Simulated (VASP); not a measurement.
Wanted: the native input for a VASP 6.6.1 run.

| Item | Value |
| --- | --- |
| Task | single point |
| Functional | PBE |
| Potentials or basis | VASP PAW PBE potentials, release 64 (Bi_d, O) |
| Cutoff | 520 eV |
| k mesh | 15 × 15 × 15 |
| Occupations | fermi-dirac, width 0.0612256 eV |
| Spin | no spin polarisation |
| Dipole correction | no |
| Further INCAR settings | ALGO = Normal; EDIFF = 1e-07; NBANDS = 25 |

The structure of Bi2O (antifluorite type) lies in POSCAR:

```
Bi2O
1.0
    0.0000000000      3.2155424386      3.2155424386
    3.2155424386      0.0000000000      3.2155424386
    3.2155424386      3.2155424386      0.0000000000
Bi O
2 1
Direct
    0.2500000000      0.2500000000      0.2500000000
    0.7500000000      0.7500000000      0.7500000000
    0.0000000000      0.0000000000      0.0000000000
```

One way to write it, as run:

INCAR

```
PREC = Accurate
ENCUT = 520
EDIFF = 1E-7
ISMEAR = -1
SIGMA = 0.06122561905347299
LREAL = F
LASPH = T
NELM = 60
ALGO = Normal
ISIF = 2
LWAVE = F
LCHARG = F
GGA = PE
NBANDS = 25
```

KPOINTS

```
regular mesh
0
Gamma
  15 15 15
```

Potentials or basis: VASP PAW PBE potentials, release 64 (Bi_d, O).

The run is started by

```console
$ cat potpaw_PBE.64/Bi_d/POTCAR potpaw_PBE.64/O/POTCAR > POTCAR
$ mpirun -np 1 vasp_std > vasp.out
```

It gave:

The pressure is 2.9 GPa and the band gap on the k mesh is zero (bands 18 and 19 overlap by 1.95 eV).

Caveat: spin-orbit coupling is left out, which moves the levels of the heavy elements.

Wall time 4.7 min on 1 thread of Oxide Virtual Turin-like Processor, with other jobs on the host, peak memory 0.28 GiB.
